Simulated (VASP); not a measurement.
Write the native input for VASP 6.6.1 that does the following.

| Quantity | Value |
| --- | --- |
| Task | single point |
| Functional | PBE |
| Dispersion | D3(BJ) |
| Potentials or basis | VASP PAW PBE potentials, release 64 (In_d, Sb) |
| Cutoff | 400 eV |
| k mesh | 6 × 6 × 1 |
| Occupations | gaussian, width 0.05 eV |
| Spin | no spin polarisation |
| Dipole correction | yes |
| Further INCAR settings | ALGO = Normal; EDIFF = 1e-06; NBANDS = 26; NELMDL = -8 |

The structure of InSb lies in POSCAR:

```
InSb
1.0
    4.6453219063      0.0000000000      0.0000000000
   -2.3226609532      4.0229667796      0.0000000000
    0.0000000000      0.0000000000     19.0491162848
In Sb
2 2
Direct
    0.3333333333      0.6666666667      0.2768925374
    1.3333333333      0.6666666667      0.5275371379
    0.6666666667      0.3333333333      0.2362314310
    1.0000000000      1.0000000000      0.4868760316
```

This cell differs from its parent crystal: layers slid over each other.

The input as run:

INCAR

```
SYSTEM = InSb
PREC     = Accurate       ! precision mode
ENCUT    = 400            ! plane-wave cutoff, eV
EDIFF    = 1E-6           ! SCF threshold, eV
ISMEAR   = 0              ! smearing method
SIGMA    = 0.05           ! smearing width, eV
LREAL    = .False.        ! projectors in reciprocal space
LASPH    = .True.         ! aspherical terms in the spheres
NELM     = 120            ! most SCF steps
ALGO     = Normal         ! electronic algorithm
ISIF     = 2              ! what is computed and relaxed
LWAVE    = .False.        ! write WAVECAR
LCHARG   = .True.         ! write CHGCAR
LDIPOL   = .True.       
IDIPOL   = 3            
DIPOL    = 0.5 0.5 0.382
GGA      = PE             ! functional
IVDW     = 12             ! dispersion correction
LELF     = .True.         ! ELF
LVHAR    = .True.       
LVACPOTAV= .True.       
NBANDS   = 26             ! bands
GGA_COMPAT= .False.      
NELMDL   = -8
```

KPOINTS

```
regular mesh
0
Gamma
  6 6 1
  0 0 0
```

Potentials or basis: VASP PAW PBE potentials, release 64 (In_d, Sb).

Run with:

```sh
$ cat potpaw_PBE.64/In_d/POTCAR potpaw_PBE.64/Sb/POTCAR > POTCAR
$ mpirun -np 1 vasp_std > vasp.out
```

It gave:

```yaml
Largest_force: 0.170 eV/Å
Band_gap_on_the_k_mesh: 0.18 eV
Dispersion_energy_per_atom: -0.189 eV
```

Caveat: the cell differs from its parent crystal (layers slid over each other); semilocal functionals underestimate gaps, and a narrow one can read as zero; spin-orbit coupling is left out, which moves the levels of the heavy elements.

It took 2 min on 1 thread of Intel Xeon 8481C, on a shared host, peak memory 0.34 GiB.
